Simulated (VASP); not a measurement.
Cu:

```xyz
1
Lattice="0.0000 1.7910 1.7910 1.7910 0.0000 1.7910 1.7910 1.7910 0.0000" Properties=species:S:1:pos:R:3 pbc="T T T"
Cu    0.0000    0.0000    0.0000
```

* Program: VASP 6.6.1
* Task: relaxation of cell and atoms
* Functional: PBE
* Potentials or basis: VASP PAW PBE potentials, release 64 (Cu)
* Cutoff: 600 eV
* k mesh: 20 × 20 × 20
* Occupations: gaussian, width 0.3 eV
* Spin: no spin polarisation

At the start: pressure 6.8 GPa; volume 11.49 Å³/atom.

How do energy, volume and symmetry change on relaxing?

Over 3 steps the energy falls by 10.6 meV/atom and the volume is 12.01 Å³/atom (+4.5 %); space group Fm-3m (No. 225, to 0.1 Å) before and after.

Step by step:
| step | energy change (eV) | largest force (eV/Å) | pressure (GPa) | volume (Å³) |
| --- | --- | --- | --- | --- |
| 1 | 0.0000 | 0.0000 | 6.83 | 11.49 |
| 2 | -0.0073 | 0.0000 | -3.30 | 12.32 |
| 3 | -0.0106 | 0.0000 | 0.01 | 12.01 |

Final structure:
```yaml
crystal:
  lattice:
    - [0.00000, 1.81761, 1.81761]
    - [1.81761, 0.00000, 1.81761]
    - [1.81761, 1.81761, 0.00000]
  atoms:
    - { symbol: Cu, position: [0.00000, 0.00000, 0.00000] }
```

Caveat: so wide a smearing shifts energies and pressures.

The PBE cell relaxation behind this took 42 s (wall time) on one MPI rank of Intel Xeon (Emerald Rapids). Launch command: `mpirun -np 1 vasp_std > vasp.out`. The host was shared with other jobs, which can slow a run.
